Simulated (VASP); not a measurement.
# IrO2 (P4_2/mnm) in VASP: further runs

IrO2 is run at these levels: PBE; tasks: single point.

Program: VASP 6.6.1. These are calculated values, not measurements. Logs are shortened: lines on timing, memory, paths and dates and some standing lists are left out, and cuts for length are marked.

## Step 1: The cell of the first run

It takes space group P4_2/mnm (No. 136, tetragonal). The conventional cell has a = 4.499 Å, b = 4.499 Å, c = 3.083 Å, α = 90.00°, β = 90.00°, γ = 90.00°. Within 2.6 Å of Ir (site symmetry mmm) lie 6 O at 1.95 to 1.97 Å. O (site symmetry m2m) has 3 Ir at 1.95 to 1.97 Å and 1 O at 2.47 Å within 2.6 Å.

## Step 2: Single point, PBE, collinear spin (z stretched by -2 %, then relaxed in part)

Contents of INCAR:

```
PREC = Accurate
ENCUT = 600
EDIFF = 1E-6
ISMEAR = -1
SIGMA = 0.05
LREAL = F
LASPH = T
NELM = 200
ALGO = Normal
ISIF = 2
LWAVE = F
LCHARG = T
ISPIN = 2
MAGMOM = 1 1 0 0 0 0
LORBIT = 11
LMAXMIX = 4
GGA = PE
LVHAR = T
NBANDS = 34
GGA_COMPAT = F
KPAR = 4
```

Contents of KPOINTS:

```
regular mesh
0
Gamma
  10 10 15
```

Contents of POSCAR:

```
IrO2
1.0
    4.4990000000      0.0000000000      0.0000000000
    0.0000000000      4.4990000000      0.0000000000
    0.0000000000      0.0000000000      3.0830800000
Ir O
2 4
Direct
    0.0000000000      0.0000000000      0.0000000000
    0.5000000000      0.5000000000      0.5000000000
    0.3060748624      0.3060748624      0.0000000000
    0.1939251376      0.8060748624      0.5000000000
    0.6939251376      0.6939251376      0.0000000000
    0.8060748624      0.1939251376      0.5000000000
```

Potentials or basis: VASP PAW PBE potentials, release 64 (Ir, O).

Started as:

```
> cat potpaw_PBE.64/Ir/POTCAR potpaw_PBE.64/O/POTCAR > POTCAR
> mpirun -np 4 vasp_std > vasp.out
```

OUTCAR:

```text
PREC = Accurate
   ENCUT = 600
   EDIFF = 1E-6
   ISMEAR = -1
   LREAL = F
   LASPH = T
   NELM = 200
   ISIF = 2
   ISPIN = 2
   LORBIT = 11
   GGA = PE

 ion  position               nearest neighbor table
   1  0.000  0.000  0.000-   3 1.95   5 1.95   4 1.97   6 1.97   4 1.97   6 1.97
   2  0.500  0.500  0.500-   4 1.95   6 1.95   5 1.97   3 1.97   3 1.97   5 1.97
   3  0.306  0.306  0.000-   1 1.95   2 1.97   2 1.97
   4  0.194  0.806  0.500-   2 1.95   1 1.97   1 1.97
   5  0.694  0.694  0.000-   1 1.95   2 1.97   2 1.97
   6  0.806  0.194  0.500-   2 1.95   1 1.97   1 1.97

  LATTYP: Found a simple tetragonal cell.
 ALAT       =     4.4990000000
 C/A-ratio  =     0.6852811736

  Lattice vectors:

 A1 = (   4.4990000000,   0.0000000000,   0.0000000000)
 A2 = (   0.0000000000,   4.4990000000,   0.0000000000)
 A3 = (   0.0000000000,   0.0000000000,   3.0830800000)

Analysis of symmetry for initial positions (statically):
=====================================================================
 Subroutine PRICEL returns:
 Original cell was already a primitive cell.

 Routine SETGRP: Setting up the symmetry group for a
 simple tetragonal supercell.

 Subroutine GETGRP returns: Found 16 space group operations
 (whereof  8 operations were pure point group operations)
 out of a pool of 16 trial point group operations.

The static configuration has the point symmetry D_2h.
 The point group associated with its full space group is D_4h.

Analysis of symmetry for dynamics (positions and initial velocities):
=====================================================================
 Subroutine PRICEL returns:
 Original cell was already a primitive cell.

 Routine SETGRP: Setting up the symmetry group for a
 simple tetragonal supercell.

 Subroutine GETGRP returns: Found 16 space group operations
 (whereof  8 operations were pure point group operations)
 out of a pool of 16 trial point group operations.

The dynamic configuration has the point symmetry D_2h.
 The point group associated with its full space group is D_4h.

Analysis of structural, dynamic, and magnetic symmetry:
=====================================================================
 Subroutine PRICEL returns:
 Original cell was already a primitive cell.

 Routine SETGRP: Setting up the symmetry group for a
 simple tetragonal supercell.

 Subroutine GETGRP returns: Found 16 space group operations
 (whereof  8 operations were pure point group operations)
 out of a pool of 16 trial point group operations.

The overall configuration has the point symmetry D_2h.
 The point group associated with its full space group is D_4h.

 Subroutine INISYM returns: Found 16 space group operations
 (whereof  8 operations are pure point group operations),
 and found     1 'primitive' translations

----------------------------------------------------------------------------------------

                                     Primitive cell

  volume of cell :      62.4046

  direct lattice vectors                    reciprocal lattice vectors
     4.499000000  0.000000000  0.000000000     0.222271616  0.000000000  0.000000000
     0.000000000  4.499000000  0.000000000     0.000000000  0.222271616  0.000000000
     0.000000000  0.000000000  3.083080000     0.000000000  0.000000000  0.324350974

  length of vectors
     4.499000000  4.499000000  3.083080000     0.222271616  0.222271616  0.324350974

  position of ions in fractional coordinates (direct lattice)
     0.000000000  0.000000000  0.000000000
     0.500000000  0.500000000  0.500000000
     0.306074862  0.306074862  0.000000000
     0.193925138  0.806074862  0.500000000
     0.693925138  0.693925138  0.000000000
     0.806074862  0.193925138  0.500000000

  ion indices of the primitive-cell ions
   primitive index   ion index
                 1           1
                 2           2
                 3           3
                 4           4
                 5           5
                 6           6

----------------------------------------------------------------------------------------
[... 49 lines left out ...]
  0.100000  0.000000  0.066667      8.000000
  0.200000  0.000000  0.066667      8.000000
 [... further k-points ...]
   k-points           NKPTS =    168   k-points in BZ     NKDIM =    168   number of bands    NBANDS=     34
   number of dos      NEDOS =    301   number of ions     NIONS =      6
   total plane-waves  NPLWV =  36288
   dimension x,y,z NGX =    36 NGY =   36 NGZ =   28
   dimension x,y,z NGXF=    72 NGYF=   72 NGZF=   56
   ions per type =               2   4
   NGX,Y,Z   is equivalent  to a cutoff of  13.30, 13.30, 15.10 a.u.
   NGXF,Y,Z  is equivalent  to a cutoff of  26.61, 26.61, 30.20 a.u.
 SYSTEM =  unknown system
   PREC   = accura    normal or accurate (medium, high low for compatibility)
   ISTART =      0    job   : 0-new  1-cont  2-samecut
   ICHARG =      2    charge: 1-file 2-atom 10-const
   ISPIN  =      2    spin polarized calculation?
   LNONCOLLINEAR =      F non collinear calculations
   LSORBIT =      F    spin-orbit coupling
   LASPH  =      T    aspherical Exc in radial PAW
   ENCUT  =  600.0 eV  44.10 Ry    6.64 a.u.   8.99  8.99  6.16*2*pi/ulx,y,z
   NELM   =    200;   NELMIN=  2; NELMDL= -5     # of ELM steps
   EDIFF  = 0.1E-05   stopping-criterion for ELM
   LREAL  =      F    real-space projection
   EDIFFG = 0.1E-04   stopping-criterion for IOM
   NSW    =      0    number of steps for IOM
   IBRION =     -1    ionic relax: 0-MD 1-quasi-New 2-CG
   NFREE  =      0    steps in history (QN), initial steepest desc. (CG)
   ISIF   =      2    stress and relaxation
   ISYM   =      2    0-nonsym 1-usesym 2-fastsym
   POTIM  = 0.5000    time-step for ionic-motion
   TEBEG  =    0.0;   TEEND  =   0.0 temperature during run
   PSTRESS=    0.0 pullay stress
   NELECT =      42.0000    total number of electrons
   NUPDOWN=      -1.0000    fix difference up-down
   EMIN   =  10.00;   EMAX   =-10.00  energy-range for DOS
   EFERMI =   0.00;   METHOD = LEGACY
   ISMEAR =    -1;   SIGMA  =   0.05  broadening in eV -4-tet -1-fermi 0-gaus
   EFERMI_NEDOS =   21; number of points for ismear=-14 and -15
   IALGO  =     38    algorithm
   IMIX   =      4    mixing-type and parameters
     AMIX     =   0.40;   BMIX     =  1.00
     AMIX_MAG =   1.60;   BMIX_MAG =  1.00
  volume/ion in A,a.u.               =      10.40        70.19
  Fermi-wavevector in a.u.,A,eV,Ry     =   1.434671  2.711135 28.004613  2.058281
  Thomas-Fermi vector in A             =   2.554054
   LORBIT       =     11    0 simple, 1 ext, 2 COOP (PROOUT), +10 PAW based schemes
   GGA     = PE    functional components
   LHFCALC =     F    Hartree Fock is set to
   AEXX    =    0.0000 exact exchange contribution
   IVDW    =     0    specifies the selected vdW correction
   LEPSILON=     F    determine dielectric tensor
   LRPA    =     F    only Hartree local field effects (RPA)
 spin polarized calculation
  energy-cutoff  :      600.00
  volume of cell :       62.40
 maximum number of plane-waves:      2104
 NGX is ok and might be reduce to    36

 number of electron      42.0000000 magnetization      -0.0035503

 number of electron      42.0000000 magnetization       0.0002115

 Free energy of the ion-electron system (eV)
  ---------------------------------------------------
  ext. energy  EPLUGINS =         0.00000000
  ---------------------------------------------------
  free energy    TOTEN  =       -42.06323808 eV

  energy without entropy =      -42.03999003  energy(sigma->0) =      -42.05161406

 E-fermi :   6.6010     XC(G=0): -12.1379

 val. band max:        6.6002120475   @ k =   0.4000   0.4000   0.4667
 cond. band min:       6.6025732133   @ k =   0.4000   0.2000   0.2000
 fundamental gap:      0.0023611658
 Fermi energy:         6.6009674667

 spin component 1

 k-point     1 :       0.0000    0.0000    0.0000
  band No.  band energies     occupation
      1     -14.9169      1.00000
      2     -13.6684      1.00000
      3     -12.5793      1.00000
      4     -12.5793      1.00000
      5      -3.5697      1.00000
      6      -3.3327      1.00000
[... 853 lines left out ...]
     32      19.7612      0.00000
     33      21.3431      0.00000

 [... further k-points ...]

 spin component 2

 k-point     1 :       0.0000    0.0000    0.0000
  band No.  band energies     occupation
      1     -14.9169      1.00000
      2     -13.6684      1.00000
      3     -12.5792      1.00000
      4     -12.5792      1.00000
      5      -3.5697      1.00000
      6      -3.3326      1.00000
[... 853 lines left out ...]
     32      19.7612      0.00000
     33      21.3432      0.00000

 [... further k-points ...]

 [bands above 33 left out]

------------------------ aborting loop because EDIFF is reached ----------------------------------------

  FORCE on cell =-STRESS in cart. coord.  units (eV):
  Direction    XX          YY          ZZ          XY          YZ          ZX
  --------------------------------------------------------------------------------------
  -------------------------------------------------------------------------------------
  Total        5.2435131      5.2435131     10.2522599     -0.0000000      0.0000000      0.0000000
  in kB      134.6220370    134.6220370    263.2166827     -0.0000000      0.0000000      0.0000000
  external PRESSURE =     177.4869189 kB  Pullay stress =       0.0000000 kB

 VOLUME and BASIS-vectors are now :
 -----------------------------------------------------------------------------
  energy-cutoff  :      600.00
  volume of cell :       62.40
      direct lattice vectors                 reciprocal lattice vectors
     4.499000000  0.000000000  0.000000000     0.222271616  0.000000000  0.000000000
     0.000000000  4.499000000  0.000000000     0.000000000  0.222271616  0.000000000
     0.000000000  0.000000000  3.083080000     0.000000000  0.000000000  0.324350974

 POSITION                                       TOTAL-FORCE (eV/Angst)
 -----------------------------------------------------------------------------------
      0.00000      0.00000      0.00000         0.000000      0.000000      0.000000
      2.24950      2.24950      1.54154         0.000000      0.000000      0.000000
      1.37703      1.37703      0.00000        -0.011417     -0.011417      0.000000
      0.87247      3.62653      1.54154         0.011417     -0.011417      0.000000
      3.12197      3.12197      0.00000         0.011417      0.011417     -0.000000
      3.62653      0.87247      1.54154        -0.011417      0.011417     -0.000000
 -----------------------------------------------------------------------------------
    total drift:                                0.000000      0.000000      0.000000

  FREE ENERGIE OF THE ION-ELECTRON SYSTEM (eV)
  ---------------------------------------------------
  free  energy   TOTEN  =       -42.0632380833 eV

  energy  without entropy=      -42.0399900281  energy(sigma->0) =      -42.05161406

 total charge

# of ion       s       p       d       tot
------------------------------------------
    1        0.643   0.884   6.944   8.471
    2        0.643   0.884   6.944   8.471
    3        1.550   3.484   0.000   5.034
    4        1.550   3.484   0.000   5.034
    5        1.550   3.484   0.000   5.034
    6        1.550   3.484   0.000   5.034
--------------------------------------------------
tot          7.488  15.702  13.888  37.077

 magnetization (x)

# of ion       s       p       d       tot
------------------------------------------
    1        0.000   0.000   0.000   0.000
    2        0.000   0.000   0.000   0.000
    3       -0.000   0.000   0.000   0.000
    4       -0.000   0.000   0.000   0.000
    5       -0.000   0.000   0.000   0.000
    6       -0.000   0.000   0.000   0.000
--------------------------------------------------
tot          0.000   0.000   0.000   0.000
```

Run time: 3 min. Hardware: 4 MPI ranks of Intel Xeon Platinum 8559C (Emerald Rapids), shared host; peak memory 0.65 GiB.

Results:

```
Free energy                                           : -42.0632 eV
Pressure                                              : 17.7 GPa
Largest force                                         : 0.016 eV/Å
Band gap on the k mesh                                : zero (filled and empty bands overlap)
Net moment                                            : 0.00 μB per cell
Valence electrons inside the program's atomic spheres : Ir 8.47; O 5.03
```

Forces on the atoms (eV/Å):
```
Ir   0.000  0.000  0.000
Ir   0.000  0.000  0.000
O   -0.011 -0.011  0.000
O    0.011 -0.011  0.000
O    0.011  0.011  0.000
O   -0.011  0.011  0.000
```

Stress tensor (GPa, compression positive):
```
13.46  0.00  0.00
 0.00 13.46  0.00
 0.00  0.00 26.32
```

Caveat: the cell differs from its parent crystal (z stretched by -2 %, then relaxed in part); the stress differs along the axes, from 13 to 26 GPa; spin-orbit coupling is left out, which moves the levels of the heavy elements.

## Step 3: Single point, PBE, collinear spin (11.04 Å³/atom)

This run uses another cell than the first one, of 11.04 Å³/atom.

Contents of INCAR:

```
ALGO = Normal
EDIFF = 1E-6
ENCUT = 600
GGA = PE
GGA_COMPAT = False
ISIF = 2
ISMEAR = -1
ISPIN = 2
KPAR = 4
LASPH = True
LCHARG = False
LMAXMIX = 4
LORBIT = 11
LREAL = False
LWAVE = False
MAGMOM = 1 1 0 0 0 0
NBANDS = 34
NELM = 200
PREC = Accurate
SIGMA = 0.05
```

Contents of KPOINTS:

```
k-points
0
Gamma
  10 10 15
```

Contents of POSCAR:

```
IrO2
1.0
    4.5582041578      0.0000000000      0.0000000000
    0.0000000000      4.5582041578      0.0000000000
    0.0000000000      0.0000000000      3.1873994844
Ir O
2 4
Direct
    0.0000000000      0.0000000000      0.0000000000
    0.5000000000      0.5000000000      0.5000000000
    0.3081682071      0.3081682071      0.0000000000
    0.1918317929      0.8081682071      0.5000000000
    0.6918317929      0.6918317929      0.0000000000
    0.8081682071      0.1918317929      0.5000000000
```

Potentials or basis: VASP PAW PBE potentials, release 64 (Ir, O).

Started as:

```
> cat potpaw_PBE.64/Ir/POTCAR potpaw_PBE.64/O/POTCAR > POTCAR
> mpirun -np 4 vasp_std > vasp.out
```

It took 5.3 min on 4 MPI ranks of Oxide Virtual Turin-like, shared host; peak memory 0.66 GiB.

Results (log left out):

* Free energy: -42.2849 eV
* Pressure: -1.9 GPa
* Largest force: 0.015 eV/Å
* Band gap on the k mesh: zero (filled and empty bands overlap)
* Net moment: 0.00 μB per cell
* Valence electrons inside the program's atomic spheres: Ir 8.21; O 4.99

Forces in eV/Å, atoms in the order of the input:
```
Ir   0.000  0.000  0.000
Ir   0.000  0.000  0.000
O    0.011  0.011  0.000
O   -0.011  0.011  0.000
O   -0.011 -0.011  0.000
O    0.011 -0.011  0.000
```

Stress tensor (GPa, compression positive):
```
-2.15  0.00  0.00
 0.00 -2.15  0.00
 0.00  0.00 -1.40
```

Levels at points of the mesh, in eV from the Fermi level:
Spin up:
| k point | band 19 | band 20 | band 21 | band 22 | band 23 | band 24 |
| --- | --- | --- | --- | --- | --- | --- |
| (0.00, 0.00, 0.00) | -2.29 | -2.14 | -2.14 | 0.60 | 1.16 | 3.97 |
| (0.50, 0.00, 0.00) | -1.26 | -1.26 | -0.28 | -0.28 | 3.40 | 3.40 |
| (0.50, 0.50, 0.00) | -2.29 | -2.29 | 0.20 | 0.20 | 2.28 | 2.28 |
Spin down:
```tsv
k point	band 17	band 18	band 19	band 20	band 21	band 22	band 23	band 24	band 25	band 26
(0.00, 0.00, 0.00)	-2.33	-2.33	-2.29	-2.14	-2.14	0.60	1.16	3.97	3.97	4.02
(0.50, 0.00, 0.00)	-1.61	-1.61	-1.26	-1.26	-0.28	-0.28	3.40	3.40	3.43	3.43
(0.50, 0.50, 0.00)	-2.42	-2.42	-2.29	-2.29	0.20	0.20	2.28	2.28	3.96	3.96
```

Caveat: spin-orbit coupling is left out, which moves the levels of the heavy elements.

[end of part 1 of 2]
